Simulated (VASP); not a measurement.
# Ni (C2/c) in VASP: notebook

Ni is run at these levels: LDA; tasks: single point.

All numbers are computed with VASP 6.6.1; they aren't measurements. Logs are shortened: lines on timing, memory, paths and dates and some standing lists are left out, and cuts for length are marked.

### 1 The cell of the first run

The typed cell holds 2 atoms: a = 4.283 Å, b = 4.283 Å, c = 2.451 Å, α = 97.87°, β = 97.87°, γ = 147.46°.

### 2 Single point, LDA (10.55 Å³/atom)

INCAR

```
ALGO = Normal
EDIFF = 1E-6
ENCUT = 520
GGA = CA
ISIF = 2
ISMEAR = -1
LASPH = T
LCHARG = F
LREAL = F
LWAVE = F
NBANDS = 17
NELM = 100
PREC = Accurate
SIGMA = 0.1
```

KPOINTS

```
k-points
0
Gamma
  17 17 17
```

POSCAR

```
Ni
1.0
   -2.9067251268      2.9071415998      1.1997737580
    2.9071415998     -2.9067251268      1.1997737580
    1.5118594372      1.5118594372     -1.1990109870
Ni
2
Direct
    0.0000233866      0.9999766134      1.0000000000
    0.7499766134      0.2500233866      0.5000000000
```

Potentials or basis: VASP PAW LDA potentials, release 64 (Ni).

On the command line:

```bash
$ cat potpaw_LDA.64/Ni/POTCAR > POTCAR
$ mpirun -np 1 vasp_std > vasp.out
```

OUTCAR:

```text
EDIFF = 1E-6
   ENCUT = 520
   GGA = CA
   ISIF = 2
   ISMEAR = -1
   LASPH = T
   LREAL = F
   NELM = 100
   PREC = Accurate

 ion  position               nearest neighbor table
   1  0.000  1.000  0.000-   2 2.39   2 2.39   2 2.39   2 2.39   2 2.93   2 2.93   2 2.93   2 2.93

   2  0.750  0.250  0.500-   1 2.39   1 2.39   1 2.39   1 2.39   1 2.93   1 2.93   1 2.93   1 2.93

  LATTYP: Found a base centered monoclinic cell.
 ALAT       =     2.3995475883
 B/A-ratio  =     3.4264997347
 C/A-ratio  =     1.0215840250
 COS(beta)  =    -0.4889107171

  Lattice vectors:

 A1 = (  -2.9067251268,   2.9071415998,   1.1997737580)
 A2 = (   2.9071415998,  -2.9067251268,   1.1997737580)
 A3 = (   1.5118594372,   1.5118594372,  -1.1990109870)

Analysis of symmetry for initial positions (statically):
=====================================================================
 Subroutine PRICEL returns:
 Original cell was already a primitive cell.

 Routine SETGRP: Setting up the symmetry group for a
 base centered monoclinic supercell.

 Subroutine GETGRP returns: Found  4 space group operations
 (whereof  2 operations were pure point group operations)
 out of a pool of  4 trial point group operations.

The static configuration has the point symmetry C_2 .
 The point group associated with its full space group is C_2h.

Analysis of symmetry for dynamics (positions and initial velocities):
=====================================================================
 Subroutine PRICEL returns:
 Original cell was already a primitive cell.

 Routine SETGRP: Setting up the symmetry group for a
 base centered monoclinic supercell.

 Subroutine GETGRP returns: Found  4 space group operations
 (whereof  2 operations were pure point group operations)
 out of a pool of  4 trial point group operations.

The dynamic configuration has the point symmetry C_2 .
 The point group associated with its full space group is C_2h.

 Subroutine INISYM returns: Found  4 space group operations
 (whereof  2 operations are pure point group operations),
 and found     1 'primitive' translations

----------------------------------------------------------------------------------------

                                     Primitive cell

  volume of cell :      21.0943

  direct lattice vectors                    reciprocal lattice vectors
    -2.906725127  2.907141600  1.199773758     0.079230132  0.251232698  0.416687882
     2.907141600 -2.906725127  1.199773758     0.251232698  0.079230132  0.416687882
     1.511859437  1.511859437 -1.199010987     0.330673059  0.330673059 -0.000114785

  length of vectors
     4.282520323  4.282520323  2.451339483     0.492974719  0.492974719  0.467642339

  position of ions in fractional coordinates (direct lattice)
     0.000023387  0.999976613  0.000000000
     0.749976613  0.250023387  0.500000000

  ion indices of the primitive-cell ions
   primitive index   ion index
                 1           1
                 2           2

----------------------------------------------------------------------------------------

 KPOINTS: k-points

Automatic generation of k-mesh.
 Grid dimensions read from file:
 generate k-points for:   17   17   17

 Generating k-lattice:

  Cartesian coordinates                     Fractional coordinates (reciprocal lattice)
     0.004660596  0.014778394  0.024511052     0.058823529 -0.000000000  0.000000000
     0.014778394  0.004660596  0.024511052    -0.000000000  0.058823529  0.000000000
     0.019451356  0.019451356 -0.000006752     0.000000000  0.000000000  0.058823529

  Length of vectors
     0.028998513  0.028998513  0.027508373

  Shift w.r.t. Gamma in fractional coordinates (k-lattice)
     0.000000000  0.000000000  0.000000000

 Subroutine IBZKPT returns following result:
 ===========================================

 Found   1305 irreducible k-points:

 Following reciprocal coordinates:
            Coordinates               Weight
  0.000000  0.000000  0.000000      1.000000
  0.058824  0.000000 -0.000000      4.000000
  0.117647 -0.000000  0.000000      4.000000
  0.176471  0.000000  0.000000      4.000000
  0.235294 -0.000000  0.000000      4.000000
  0.294118  0.000000  0.000000      4.000000
[... 16 lines left out ...]
 -0.176471  0.058824 -0.000000      4.000000
 -0.117647  0.058824 -0.000000      4.000000
 [... further k-points ...]
   k-points           NKPTS =   1305   k-points in BZ     NKDIM =   1305   number of bands    NBANDS=     17
   number of dos      NEDOS =    301   number of ions     NIONS =      2
   total plane-waves  NPLWV =  18432
   dimension x,y,z NGX =    32 NGY =   32 NGZ =   18
   dimension x,y,z NGXF=    64 NGYF=   64 NGZF=   36
   ions per type =               2
   NGX,Y,Z   is equivalent  to a cutoff of  12.42, 12.42, 12.21 a.u.
   NGXF,Y,Z  is equivalent  to a cutoff of  24.84, 24.84, 24.41 a.u.
 SYSTEM =  unknown system
   PREC   = accura    normal or accurate (medium, high low for compatibility)
   ISTART =      0    job   : 0-new  1-cont  2-samecut
   ICHARG =      2    charge: 1-file 2-atom 10-const
   ISPIN  =      1    spin polarized calculation?
   LNONCOLLINEAR =      F non collinear calculations
   LSORBIT =      F    spin-orbit coupling
   LASPH  =      T    aspherical Exc in radial PAW
   ENCUT  =  520.0 eV  38.22 Ry    6.18 a.u.   7.96  7.96  4.56*2*pi/ulx,y,z
   NELM   =    100;   NELMIN=  2; NELMDL= -5     # of ELM steps
   EDIFF  = 0.1E-05   stopping-criterion for ELM
   LREAL  =      F    real-space projection
   EDIFFG = 0.1E-04   stopping-criterion for IOM
   NSW    =      0    number of steps for IOM
   IBRION =     -1    ionic relax: 0-MD 1-quasi-New 2-CG
   NFREE  =      0    steps in history (QN), initial steepest desc. (CG)
   ISIF   =      2    stress and relaxation
   ISYM   =      2    0-nonsym 1-usesym 2-fastsym
   POTIM  = 0.5000    time-step for ionic-motion
   TEBEG  =    0.0;   TEEND  =   0.0 temperature during run
   PSTRESS=    0.0 pullay stress
   NELECT =      20.0000    total number of electrons
   NUPDOWN=      -1.0000    fix difference up-down
   EMIN   =  10.00;   EMAX   =-10.00  energy-range for DOS
   EFERMI =   0.00;   METHOD = LEGACY
   ISMEAR =    -1;   SIGMA  =   0.10  broadening in eV -4-tet -1-fermi 0-gaus
   EFERMI_NEDOS =   21; number of points for ismear=-14 and -15
   IALGO  =     38    algorithm
   IMIX   =      4    mixing-type and parameters
     AMIX     =   0.40;   BMIX     =  1.00
     AMIX_MAG =   1.60;   BMIX_MAG =  1.00
  volume/ion in A,a.u.               =      10.55        71.18
  Fermi-wavevector in a.u.,A,eV,Ry     =   1.608285  3.039218 35.192557  2.586580
  Thomas-Fermi vector in A             =   2.704179
   LORBIT       =      0    0 simple, 1 ext, 2 COOP (PROOUT), +10 PAW based schemes
   GGA     = CA    functional components
   LHFCALC =     F    Hartree Fock is set to
   AEXX    =    0.0000 exact exchange contribution
   IVDW    =     0    specifies the selected vdW correction
   LEPSILON=     F    determine dielectric tensor
   LRPA    =     F    only Hartree local field effects (RPA)
 non-spin polarized calculation
  energy-cutoff  :      520.00
  volume of cell :       21.09
 maximum number of plane-waves:       583
   NGX = 15   NGY = 15   NGZ =  9

 number of electron      20.0000014 magnetization

 Free energy of the ion-electron system (eV)
  ---------------------------------------------------
  ext. energy  EPLUGINS =         0.00000000
  ---------------------------------------------------
  free energy    TOTEN  =       -12.99065914 eV

  energy without entropy =      -12.82627499  energy(sigma->0) =      -12.90846707

 E-fermi :   9.3599     XC(G=0): -13.7881

 val. band max:        9.3597409546   @ k =   0.3529   0.2353   0.0000
 cond. band min:       9.3600535498   @ k =  -0.4706  -0.4706   0.0588
 fundamental gap:      0.0003125952
 Fermi energy:         9.3599404858

 k-point     1 :       0.0000    0.0000    0.0000
  band No.  band energies     occupation
      1       0.3076      2.00000
      2       4.7149      2.00000
      3       6.9277      2.00000
      4       7.2787      2.00000
      5       7.7033      2.00000
      6       7.7196      2.00000
[... 9 lines left out ...]
     16      35.0674      0.00000
     17      36.4992      0.00000

 k-point     2 :       0.0588    0.0000   -0.0000
  band No.  band energies     occupation
      1       0.4438      2.00000
      2       4.7962      2.00000
      3       6.9560      2.00000
      4       7.3110      2.00000
      5       7.6664      2.00000
      6       7.6931      2.00000
[... 9 lines left out ...]
     16      34.0244      0.00000
     17      35.1051      0.00000

 k-point     3 :       0.1176   -0.0000    0.0000
  band No.  band energies     occupation
      1       0.8460      2.00000
      2       5.0227      2.00000
      3       6.9939      2.00000
      4       7.3350      2.00000
      5       7.3988      2.00000
      6       7.5583      2.00000
[... 9 lines left out ...]
     16      32.1639      0.00000
     17      34.2614      0.00000

 k-point     4 :       0.1765    0.0000    0.0000
  band No.  band energies     occupation
      1       1.4927      2.00000
      2       5.3330      2.00000
      3       6.6915      2.00000
      4       7.1130      2.00000
      5       7.3170      2.00000
      6       7.4488      2.00000
[... 9 lines left out ...]
     16      30.4632      0.00000
     17      33.1121      0.00000
[... 343 lines left out ...]
      1       1.6160      2.00000
      2       5.2533      2.00000
      3       6.6539      2.00000
      4       7.0116      2.00000
      5       7.2946      2.00000
      6       7.4936      2.00000
[... 9 lines left out ...]
     16      30.5653      0.00000
     17      32.7952      0.00000

 k-point    23 :      -0.1765    0.0588   -0.0000
  band No.  band energies     occupation
      1       0.9427      2.00000
      2       4.9592      2.00000
      3       6.9468      2.00000
      4       7.2916      2.00000
      5       7.3558      2.00000
      6       7.5390      2.00000
[... 9 lines left out ...]
     16      32.3859      0.00000
     17      33.4340      0.00000

 k-point    24 :      -0.1176    0.0588   -0.0000
  band No.  band energies     occupation
      1       0.5097      2.00000
      2       4.7520      2.00000
      3       6.9309      2.00000
      4       7.3092      2.00000
      5       7.6633      2.00000
      6       7.7148      2.00000
[... 9 lines left out ...]
     16      33.6686      0.00000
     17      34.7923      0.00000

 [... further k-points ...]

------------------------ aborting loop because EDIFF is reached ----------------------------------------

  FORCE on cell =-STRESS in cart. coord.  units (eV):
  Direction    XX          YY          ZZ          XY          YZ          ZX
  --------------------------------------------------------------------------------------
  -------------------------------------------------------------------------------------
  Total       -1.1761194     -1.1761194     -1.1213217     -0.0011511     -0.0043381     -0.0043381
  in kB      -89.3298001    -89.3298001    -85.1677565     -0.0874332     -0.3294918     -0.3294938
  external PRESSURE =     -87.9424522 kB  Pullay stress =       0.0000000 kB

 VOLUME and BASIS-vectors are now :
 -----------------------------------------------------------------------------
  energy-cutoff  :      520.00
  volume of cell :       21.09
      direct lattice vectors                 reciprocal lattice vectors
    -2.906725127  2.907141600  1.199773758     0.079230132  0.251232698  0.416687882
     2.907141600 -2.906725127  1.199773758     0.251232698  0.079230132  0.416687882
     1.511859437  1.511859437 -1.199010987     0.330673059  0.330673059 -0.000114785

 POSITION                                       TOTAL-FORCE (eV/Angst)
 -----------------------------------------------------------------------------------
      2.90701     -2.90659      1.19977         0.001379     -0.001379     -0.000000
     -0.69719      2.20947      0.60027        -0.001379      0.001379      0.000000
 -----------------------------------------------------------------------------------
    total drift:                                0.000000      0.000000     -0.000000

  FREE ENERGIE OF THE ION-ELECTRON SYSTEM (eV)
  ---------------------------------------------------
  free  energy   TOTEN  =       -12.9906591437 eV

  energy  without entropy=      -12.8262749911  energy(sigma->0) =      -12.90846707
```

Wall time 4.1 min (1 thread of AMD EPYC 9R45 (Zen 5), shared host); peak memory 0.44 GiB.

What came out:

- Free energy: -12.9907 eV
- Pressure: -8.8 GPa
- Band gap on the k mesh: zero (bands 10 and 11 overlap by 0.75 eV)

Levels at points of the mesh, in eV from the Fermi level:
| k point | band 6 | band 7 | band 8 | band 9 | band 10 | band 11 | band 12 | band 13 | band 14 | band 15 |
| --- | --- | --- | --- | --- | --- | --- | --- | --- | --- | --- |
| (0.00, 0.00, 0.00) | -1.64 | -1.57 | -1.38 | -0.57 | -0.54 | -0.50 | -0.01 | 5.81 | 22.70 | 24.90 |

Caveat: the cell stands under tension; the run has no spin polarisation. Spin polarisation is off, so any magnetic state and its effect on volume and gap are missing.

### 3 Single point, LDA (10.95 Å³/atom)

This run uses another cell than the first one, of 10.95 Å³/atom.

INCAR

```
PREC     = Accurate       # precision mode
ENCUT    = 520            # plane-wave cutoff, eV
EDIFF    = 1E-7           # SCF threshold, eV
ISMEAR   = -1             # smearing method
SIGMA    = 0.1            # smearing width, eV
LREAL    = F              # projectors in reciprocal space
LASPH    = T              # aspherical terms in the spheres
NELM     = 100            # most SCF steps
ALGO     = Normal         # electronic algorithm
ISIF     = 2              # what is computed and relaxed
LWAVE    = F              # write WAVECAR
LCHARG   = F              # write CHGCAR
NBANDS   = 17             # bands
```

KPOINTS

```
Automatic mesh
0
Gamma
  17 17 17
```

POSCAR

```
Ni
1.0
   -2.9435230222      2.9439447675      1.2149623800
    2.9439447675     -2.9435230222      1.2149623800
    1.5309989303      1.5309989303     -1.2141899526
Ni
2
Direct
    0.0000233866      0.9999766134      1.0000000000
    0.7499766134      0.2500233866      0.5000000000
```

Potentials or basis: VASP PAW LDA potentials, release 64 (Ni).

On the command line:

```bash
$ cat potpaw_LDA.64/Ni/POTCAR > POTCAR
$ mpirun -np 1 vasp_std > vasp.out
```

OUTCAR:

```text
PREC = Accurate
   ENCUT = 520
   EDIFF = 1E-7
   ISMEAR = -1
   LREAL = F
   LASPH = T
   NELM = 100
   ISIF = 2

 ion  position               nearest neighbor table
   1  0.000  1.000  0.000-   2 2.42   2 2.42   2 2.42   2 2.42   2 2.97   2 2.97   2 2.97   2 2.97

   2  0.750  0.250  0.500-   1 2.42   1 2.42   1 2.42   1 2.42   1 2.97   1 2.97   1 2.97   1 2.97

  LATTYP: Found a base centered monoclinic cell.
 ALAT       =     2.4299248332
 B/A-ratio  =     3.4264997347
 C/A-ratio  =     1.0215840250
 COS(beta)  =    -0.4889107171

  Lattice vectors:

 A1 = (  -2.9435230222,   2.9439447675,   1.2149623800)
 A2 = (   2.9439447675,  -2.9435230222,   1.2149623800)
 A3 = (   1.5309989303,   1.5309989303,  -1.2141899526)

Analysis of symmetry for initial positions (statically):
=====================================================================
 Subroutine PRICEL returns:
 Original cell was already a primitive cell.

 Routine SETGRP: Setting up the symmetry group for a
 base centered monoclinic supercell.

 Subroutine GETGRP returns: Found  4 space group operations
[... 162 lines left out ...]
  free energy    TOTEN  =       -12.92801383 eV

  energy without entropy =      -12.75794131  energy(sigma->0) =      -12.84297757

 E-fermi :   8.8100     XC(G=0): -13.5633

 val. band max:        8.8099054130   @ k =   0.4118   0.0000   0.0000
 cond. band min:       8.8100257237   @ k =  -0.2941   0.1765   0.0588
 fundamental gap:      0.0001203107
 Fermi energy:         8.8099993882

 k-point     1 :       0.0000    0.0000    0.0000
  band No.  band energies     occupation
      1       0.0247      2.00000
      2       4.3754      2.00000
      3       6.5059      2.00000
      4       6.8391      2.00000
      5       7.2404      2.00000
      6       7.2570      2.00000
[... 457 lines left out ...]
      4       6.8684      2.00000
      5       7.2023      2.00000
      6       7.2526      2.00000
[... 9 lines left out ...]
     16      32.6688      0.00000
     17      33.6483      0.00000

 [... further k-points ...]

------------------------ aborting loop because EDIFF is reached ----------------------------------------

  FORCE on cell =-STRESS in cart. coord.  units (eV):
  Direction    XX          YY          ZZ          XY          YZ          ZX
  --------------------------------------------------------------------------------------
  -------------------------------------------------------------------------------------
  Total       -2.1739130     -2.1739130     -2.0843308     -0.0159910     -0.0039224     -0.0039224
  in kB     -158.9998505   -158.9998505   -152.4478111     -1.1695839     -0.2868841     -0.2868827
  external PRESSURE =    -156.8158374 kB  Pullay stress =       0.0000000 kB

 VOLUME and BASIS-vectors are now :
 -----------------------------------------------------------------------------
  energy-cutoff  :      520.00
  volume of cell :       21.91
      direct lattice vectors                 reciprocal lattice vectors
    -2.943523022  2.943944768  1.214962380     0.078239651  0.248091960  0.411478737
     2.943944768 -2.943523022  1.214962380     0.248091960  0.078239651  0.411478737
     1.530998930  1.530998930 -1.214189953     0.326539213  0.326539213 -0.000113350

 POSITION                                       TOTAL-FORCE (eV/Angst)
 -----------------------------------------------------------------------------------
      2.94381     -2.94339      1.21496         0.001116     -0.001116     -0.000000
     -0.70602      2.23744      0.60787        -0.001116      0.001116      0.000000
 -----------------------------------------------------------------------------------
    total drift:                                0.000000      0.000000     -0.000000

  FREE ENERGIE OF THE ION-ELECTRON SYSTEM (eV)
  ---------------------------------------------------
  free  energy   TOTEN  =       -12.9280138312 eV

  energy  without entropy=      -12.7579413120  energy(sigma->0) =      -12.84297757
```

Run time: 4.3 min. Hardware: 1 thread of AMD EPYC 9R45 (Zen 5), shared host; peak memory 0.45 GiB.

What came out:

| Quantity | Value |
| --- | --- |
| Free energy | -12.9280 eV |
| Pressure | -15.7 GPa |
| Band gap on the k mesh | zero (bands 10 and 11 overlap by 0.71 eV) |

Caveat: the cell stands under tension; the run has no spin polarisation. Spin polarisation is off, so any magnetic state and its effect on volume and gap are missing.
